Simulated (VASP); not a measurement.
# Si5Ge (P4mm) in VASP: single point with PBE

Aim: the single point of Si5Ge with PBE.

All numbers are computed with VASP 6.6.1; they aren't measurements. Logs are shortened: lines on timing, memory, paths and dates and some standing lists are left out, and cuts for length are marked.

**1. The cell of the first run**

It takes space group P4mm (No. 99, tetragonal). The conventional cell has a = 3.938 Å, b = 3.938 Å, c = 7.780 Å, α = 90.00°, β = 90.00°, γ = 90.00°. Within 3.2 Å of Si (site symmetry 2mm) lie 6 Si at 2.40 to 2.78 Å and 2 Ge at 2.48 Å. Si (site symmetry 4mm) has 5 Si at 2.35 to 2.40 Å within 3.1 Å. Within 3.1 Å of Si (site symmetry 4mm) lie 5 Si at 2.35 to 2.79 Å. Within 3.2 Å of Si (site symmetry 4mm) lie 1 Ge at 2.44 Å and 4 Si at 2.79 Å. Ge (site symmetry 4mm) has 5 Si at 2.44 to 2.48 Å within 3.2 Å.

The cell was generated, and may not be a known phase.

**2. Single point, PBE**

INCAR reads:

```
SYSTEM = Si5Ge
ALGO = Normal ; EDIFF = 1E-6
ENCUT = 500 ; GGA = PE
GGA_COMPAT = .FALSE. ; ISIF = 2
ISMEAR = 0 ; LASPH = .TRUE.
LCHARG = .TRUE. ; LELF = .TRUE.
LREAL = .FALSE. ; LVHAR = .TRUE.
LWAVE = .FALSE. ; NBANDS = 26
NELM = 120 ; PREC = Accurate
SIGMA = 0.2
```

KPOINTS reads:

```
k-points
0
G
  4 4 2
  0 0 0
```

POSCAR reads:

```
Si5Ge
1.0
    3.9377509529      0.0000000000      0.0000000000
    0.0000000000      3.9377509529      0.0000000000
    0.0000000000      0.0000000000      7.7797255398
Si Ge
5 1
Direct
    0.5000000000      0.0000000000      0.5823338156
    0.0000000000      0.5000000000      0.5823338156
    0.5000000000      0.5000000000      0.4051761093
    0.5000000000      0.5000000000      0.1031062523
    0.0000000000      0.0000000000      0.0895153984
    0.0000000000      0.0000000000      0.7763449589
```

Potentials or basis: VASP PAW PBE potentials, release 64 (Si, Ge_d).

On the command line:

```bash
$ cat potpaw_PBE.64/Si/POTCAR potpaw_PBE.64/Ge_d/POTCAR > POTCAR
$ mpirun -np 1 vasp_std > vasp.out
```

OUTCAR:

```text
SYSTEM = Si5Ge
   EDIFF = 1E-6
   ENCUT = 500
   GGA = PE
   ISIF = 2
   ISMEAR = 0
   LASPH = .TRUE.
   LREAL = .FALSE.
   NELM = 120
   PREC = Accurate

 ion  position               nearest neighbor table
   1  0.500  0.000  0.582-   3 2.40   3 2.40   6 2.48   6 2.48   2 2.78   2 2.78   2 2.78   2 2.78

   2  0.000  0.500  0.582-   3 2.40   3 2.40   6 2.48   6 2.48   1 2.78   1 2.78   1 2.78   1 2.78

   3  0.500  0.500  0.405-   4 2.35   2 2.40   1 2.40   1 2.40   2 2.40
   4  0.500  0.500  0.103-   3 2.35   5 2.79   5 2.79   5 2.79   5 2.79
   5  0.000  0.000  0.090-   6 2.44   4 2.79   4 2.79   4 2.79   4 2.79
   6  0.000  0.000  0.776-   5 2.44   2 2.48   1 2.48   2 2.48   1 2.48

  LATTYP: Found a simple tetragonal cell.
 ALAT       =     3.9377509529
 C/A-ratio  =     1.9756773937

  Lattice vectors:

 A1 = (   3.9377509529,   0.0000000000,   0.0000000000)
 A2 = (   0.0000000000,   3.9377509529,   0.0000000000)
 A3 = (   0.0000000000,   0.0000000000,   7.7797255398)

Analysis of symmetry for initial positions (statically):
=====================================================================
 Subroutine PRICEL returns:
 Original cell was already a primitive cell.

 Routine SETGRP: Setting up the symmetry group for a
 simple tetragonal supercell.

 Subroutine GETGRP returns: Found  8 space group operations
 (whereof  8 operations were pure point group operations)
 out of a pool of 16 trial point group operations.

The static configuration has the point symmetry C_4v.

Analysis of symmetry for dynamics (positions and initial velocities):
=====================================================================
 Subroutine PRICEL returns:
 Original cell was already a primitive cell.

 Routine SETGRP: Setting up the symmetry group for a
 simple tetragonal supercell.

 Subroutine GETGRP returns: Found  8 space group operations
 (whereof  8 operations were pure point group operations)
 out of a pool of 16 trial point group operations.

The dynamic configuration has the point symmetry C_4v.

 Subroutine INISYM returns: Found  8 space group operations
 (whereof  8 operations are pure point group operations),
 and found     1 'primitive' translations

----------------------------------------------------------------------------------------

                                     Primitive cell

  volume of cell :     120.6315

  direct lattice vectors                    reciprocal lattice vectors
     3.937750953  0.000000000  0.000000000     0.253952069  0.000000000  0.000000000
     0.000000000  3.937750953  0.000000000     0.000000000  0.253952069  0.000000000
     0.000000000  0.000000000  7.779725540     0.000000000  0.000000000  0.128539239

  length of vectors
     3.937750953  3.937750953  7.779725540     0.253952069  0.253952069  0.128539239

  position of ions in fractional coordinates (direct lattice)
     0.500000000  0.000000000  0.582333816
     0.000000000  0.500000000  0.582333816
     0.500000000  0.500000000  0.405176109
     0.500000000  0.500000000  0.103106252
     0.000000000  0.000000000  0.089515398
     0.000000000  0.000000000  0.776344959

  ion indices of the primitive-cell ions
   primitive index   ion index
                 1           1
                 2           2
                 3           3
                 4           4
                 5           5
                 6           6

----------------------------------------------------------------------------------------

 KPOINTS: k-points

Automatic generation of k-mesh.
 Grid dimensions read from file:
 generate k-points for:    4    4    2

 Generating k-lattice:

  Cartesian coordinates                     Fractional coordinates (reciprocal lattice)
     0.063488017  0.000000000  0.000000000     0.250000000  0.000000000  0.000000000
     0.000000000  0.063488017  0.000000000     0.000000000  0.250000000  0.000000000
     0.000000000  0.000000000  0.064269619     0.000000000  0.000000000  0.500000000

  Length of vectors
     0.063488017  0.063488017  0.064269619

  Shift w.r.t. Gamma in fractional coordinates (k-lattice)
     0.000000000  0.000000000  0.000000000

 Subroutine IBZKPT returns following result:
 ===========================================

 Found     12 irreducible k-points:

 Following reciprocal coordinates:
            Coordinates               Weight
  0.000000  0.000000  0.000000      1.000000
  0.250000  0.000000  0.000000      4.000000
  0.500000  0.000000  0.000000      2.000000
  0.250000  0.250000  0.000000      4.000000
  0.500000  0.250000  0.000000      4.000000
  0.500000  0.500000  0.000000      1.000000
  0.000000  0.000000  0.500000      1.000000
  0.250000  0.000000  0.500000      4.000000
  0.500000  0.000000  0.500000      2.000000
  0.250000  0.250000  0.500000      4.000000
  0.500000  0.250000  0.500000      4.000000
  0.500000  0.500000  0.500000      1.000000
   k-points           NKPTS =     12   k-points in BZ     NKDIM =     12   number of bands    NBANDS=     26
   number of dos      NEDOS =    301   number of ions     NIONS =      6
   total plane-waves  NPLWV =  54000
   dimension x,y,z NGX =    30 NGY =   30 NGZ =   60
   dimension x,y,z NGXF=    60 NGYF=   60 NGZF=  120
   ions per type =               5   1
   NGX,Y,Z   is equivalent  to a cutoff of  12.67, 12.67, 12.82 a.u.
   NGXF,Y,Z  is equivalent  to a cutoff of  25.33, 25.33, 25.64 a.u.
 SYSTEM =  Si5Ge
   PREC   = accura    normal or accurate (medium, high low for compatibility)
   ISTART =      0    job   : 0-new  1-cont  2-samecut
   ICHARG =      2    charge: 1-file 2-atom 10-const
   ISPIN  =      1    spin polarized calculation?
   LNONCOLLINEAR =      F non collinear calculations
   LSORBIT =      F    spin-orbit coupling
   LASPH  =      T    aspherical Exc in radial PAW
   ENCUT  =  500.0 eV  36.75 Ry    6.06 a.u.   7.18  7.18 14.18*2*pi/ulx,y,z
   NELM   =    120;   NELMIN=  2; NELMDL= -5     # of ELM steps
   EDIFF  = 0.1E-05   stopping-criterion for ELM
   LREAL  =      F    real-space projection
   EDIFFG = 0.1E-04   stopping-criterion for IOM
   NSW    =      0    number of steps for IOM
   IBRION =     -1    ionic relax: 0-MD 1-quasi-New 2-CG
   NFREE  =      0    steps in history (QN), initial steepest desc. (CG)
   ISIF   =      2    stress and relaxation
   ISYM   =      2    0-nonsym 1-usesym 2-fastsym
   POTIM  = 0.5000    time-step for ionic-motion
   TEBEG  =    0.0;   TEEND  =   0.0 temperature during run
   PSTRESS=    0.0 pullay stress
   NELECT =      34.0000    total number of electrons
   NUPDOWN=      -1.0000    fix difference up-down
   EMIN   =  10.00;   EMAX   =-10.00  energy-range for DOS
   EFERMI =   0.00;   METHOD = LEGACY
   ISMEAR =     0;   SIGMA  =   0.20  broadening in eV -4-tet -1-fermi 0-gaus
   EFERMI_NEDOS =   21; number of points for ismear=-14 and -15
   IALGO  =     38    algorithm
   IMIX   =      4    mixing-type and parameters
     AMIX     =   0.40;   BMIX     =  1.00
     AMIX_MAG =   1.60;   BMIX_MAG =  1.00
  volume/ion in A,a.u.               =      20.11       135.68
  Fermi-wavevector in a.u.,A,eV,Ry     =   1.073365  2.028366 15.675450  1.152113
  Thomas-Fermi vector in A             =   2.209163
   LORBIT       =      0    0 simple, 1 ext, 2 COOP (PROOUT), +10 PAW based schemes
   GGA     = PE    functional components
   LHFCALC =     F    Hartree Fock is set to
   AEXX    =    0.0000 exact exchange contribution
   IVDW    =     0    specifies the selected vdW correction
   LEPSILON=     F    determine dielectric tensor
   LRPA    =     F    only Hartree local field effects (RPA)
 non-spin polarized calculation
 Gauss-broadening in eV      SIGMA  =   0.20
  energy-cutoff  :      500.00
  volume of cell :      120.63
 maximum number of plane-waves:      3092
 NGX is ok and might be reduce to    30

 number of electron      34.0000017 magnetization

 Free energy of the ion-electron system (eV)
  ---------------------------------------------------
  ext. energy  EPLUGINS =         0.00000000
  ---------------------------------------------------
  free energy    TOTEN  =       -28.73465443 eV

  energy without entropy =      -28.67983917  energy(sigma->0) =      -28.70724680

 E-fermi :   6.3004     XC(G=0):  -9.7107

 val. band max:        6.2842253926   @ k =   0.2500   0.0000   0.5000
 cond. band min:       6.3237365632   @ k =   0.5000   0.5000   0.5000
 fundamental gap:      0.0395111706
 Fermi energy:         6.3003760844

 k-point     1 :       0.0000    0.0000    0.0000
  band No.  band energies     occupation
      1     -18.5705      2.00000
      2     -18.5453      2.00000
      3     -18.5309      2.00000
      4     -18.5309      2.00000
      5     -18.5203      2.00000
      6      -7.2020      2.00000
[... 18 lines left out ...]
     25      11.1296      0.00000
     26      11.6494      0.00000

 k-point     2 :       0.2500    0.0000    0.0000
  band No.  band energies     occupation
      1     -18.5673      2.00000
      2     -18.5463      2.00000
      3     -18.5327      2.00000
      4     -18.5308      2.00000
      5     -18.5193      2.00000
      6      -6.6544      2.00000
[... 18 lines left out ...]
     25      10.5512      0.00000
     26      11.1337      0.00000

 k-point     3 :       0.5000    0.0000    0.0000
  band No.  band energies     occupation
      1     -18.5643      2.00000
      2     -18.5472      2.00000
      3     -18.5346      2.00000
      4     -18.5306      2.00000
      5     -18.5182      2.00000
      6      -5.2102      2.00000
[... 18 lines left out ...]
     25       9.7474      0.00000
     26      12.1251      0.00000

 k-point     4 :       0.2500    0.2500    0.0000
  band No.  band energies     occupation
      1     -18.5641      2.00000
      2     -18.5473      2.00000
      3     -18.5327      2.00000
      4     -18.5325      2.00000
      5     -18.5184      2.00000
      6      -6.1101      2.00000
[... 18 lines left out ...]
     25      10.4261      0.00000
     26      10.9756      0.00000

 k-point     5 :       0.5000    0.2500    0.0000
  band No.  band energies     occupation
      1     -18.5609      2.00000
      2     -18.5483      2.00000
      3     -18.5344      2.00000
      4     -18.5324      2.00000
      5     -18.5174      2.00000
      6      -4.6913      2.00000
[... 18 lines left out ...]
     25      11.3658      0.00000
     26      11.7521      0.00000

 k-point     6 :       0.5000    0.5000    0.0000
  band No.  band energies     occupation
      1     -18.5575      2.00000
      2     -18.5494      2.00000
      3     -18.5342      2.00000
      4     -18.5342      2.00000
      5     -18.5166      2.00000
      6      -3.6379      2.00000
[... 18 lines left out ...]
     25      10.2934      0.00000
     26      12.7351      0.00000

 k-point     7 :       0.0000    0.0000    0.5000
  band No.  band energies     occupation
      1     -18.5705      2.00000
      2     -18.5453      2.00000
      3     -18.5309      2.00000
      4     -18.5309      2.00000
      5     -18.5203      2.00000
      6      -7.1436      2.00000
[... 18 lines left out ...]
     25      11.0204      0.00000
     26      11.2083      0.00000

 k-point     8 :       0.2500    0.0000    0.5000
  band No.  band energies     occupation
      1     -18.5674      2.00000
      2     -18.5463      2.00000
      3     -18.5327      2.00000
      4     -18.5308      2.00000
      5     -18.5193      2.00000
      6      -6.5958      2.00000
[... 18 lines left out ...]
     25      10.5071      0.00000
     26      10.9378      0.00000

 k-point     9 :       0.5000    0.0000    0.5000
  band No.  band energies     occupation
      1     -18.5643      2.00000
      2     -18.5472      2.00000
      3     -18.5346      2.00000
      4     -18.5307      2.00000
      5     -18.5182      2.00000
      6      -5.1764      2.00000
[... 18 lines left out ...]
     25      10.2104      0.00000
     26      10.4422      0.00000

 k-point    10 :       0.2500    0.2500    0.5000
  band No.  band energies     occupation
      1     -18.5641      2.00000
      2     -18.5473      2.00000
      3     -18.5327      2.00000
      4     -18.5325      2.00000
      5     -18.5184      2.00000
      6      -6.0511      2.00000
[... 18 lines left out ...]
     25      10.4256      0.00000
     26      10.8643      0.00000

 k-point    11 :       0.5000    0.2500    0.5000
  band No.  band energies     occupation
      1     -18.5609      2.00000
      2     -18.5483      2.00000
      3     -18.5344      2.00000
      4     -18.5324      2.00000
      5     -18.5174      2.00000
      6      -4.6579      2.00000
[... 18 lines left out ...]
     25      11.3311      0.00000
     26      12.2197      0.00000

 k-point    12 :       0.5000    0.5000    0.5000
  band No.  band energies     occupation
      1     -18.5575      2.00000
      2     -18.5494      2.00000
      3     -18.5342      2.00000
      4     -18.5342      2.00000
      5     -18.5165      2.00000
      6      -3.6164      2.00000
[... 18 lines left out ...]
     25      13.5401      0.00000
     26      14.0482      0.00000

------------------------ aborting loop because EDIFF is reached ----------------------------------------

  FORCE on cell =-STRESS in cart. coord.  units (eV):
  Direction    XX          YY          ZZ          XY          YZ          ZX
  --------------------------------------------------------------------------------------
  -------------------------------------------------------------------------------------
  Total       -0.2001838     -0.2001838     -0.2252487      0.0000000      0.0000000      0.0000000
  in kB       -2.6587578     -2.6587578     -2.9916590      0.0000000      0.0000000      0.0000000
  external PRESSURE =      -2.7697249 kB  Pullay stress =       0.0000000 kB

 VOLUME and BASIS-vectors are now :
 -----------------------------------------------------------------------------
  energy-cutoff  :      500.00
  volume of cell :      120.63
      direct lattice vectors                 reciprocal lattice vectors
     3.937750953  0.000000000  0.000000000     0.253952069  0.000000000  0.000000000
     0.000000000  3.937750953  0.000000000     0.000000000  0.253952069  0.000000000
     0.000000000  0.000000000  7.779725540     0.000000000  0.000000000  0.128539239

 POSITION                                       TOTAL-FORCE (eV/Angst)
 -----------------------------------------------------------------------------------
      1.96888      0.00000      4.53040         0.000000      0.000000     -0.019855
      0.00000      1.96888      4.53040         0.000000      0.000000     -0.019855
      1.96888      1.96888      3.15216        -0.000000     -0.000000      0.081739
      1.96888      1.96888      0.80214         0.000000      0.000000     -0.000983
      0.00000      0.00000      0.69641         0.000000     -0.000000      0.004693
      0.00000      0.00000      6.03975         0.000000     -0.000000     -0.045739
 -----------------------------------------------------------------------------------
    total drift:                                0.000000      0.000000     -0.001667

  FREE ENERGIE OF THE ION-ELECTRON SYSTEM (eV)
  ---------------------------------------------------
  free  energy   TOTEN  =       -28.7346544319 eV

  energy  without entropy=      -28.6798391667  energy(sigma->0) =      -28.70724680
```

Wall time 53 s (1 thread of Intel Xeon 8481C, shared host); peak memory 0.22 GiB.

Results:

- Free energy: -28.7347 eV
- Pressure: -0.3 GPa
- Largest force: 0.082 eV/Å
- Band gap on the k mesh: zero (bands 17 and 18 overlap by 0.87 eV)

Forces on the atoms (eV/Å):
```
Si   0.000  0.000 -0.020
Si   0.000  0.000 -0.020
Si   0.000  0.000  0.082
Si   0.000  0.000 -0.001
Si   0.000  0.000  0.005
Ge   0.000  0.000 -0.046
```

Levels at points of the mesh, in eV from the Fermi level:
| k point | band 15 | band 16 | band 17 | band 18 | band 19 | band 20 |
| --- | --- | --- | --- | --- | --- | --- |
| (0.00, 0.00, 0.00) | -1.62 | -1.62 | -0.50 | -0.50 | -0.24 | 0.94 |
| (0.50, 0.00, 0.00) | -2.09 | -0.56 | -0.29 | 0.46 | 0.55 | 0.84 |
| (0.50, 0.50, 0.00) | -3.91 | -3.87 | -3.36 | 1.12 | 1.38 | 3.30 |
| (0.00, 0.00, 0.50) | -2.05 | -1.14 | -0.73 | 0.32 | 0.32 | 0.79 |
| (0.50, 0.00, 0.50) | -2.43 | -0.59 | -0.16 | 0.35 | 0.35 | 1.82 |
| (0.50, 0.50, 0.50) | -2.86 | -2.86 | -2.86 | -0.55 | 0.02 | 1.01 |

Caveat: the k points lie up to 0.40 Å⁻¹ apart, too coarse for converged energies and pressures of a metal.

The gap in the log of VASP goes by the Fermi energy; the results here count the filled bands.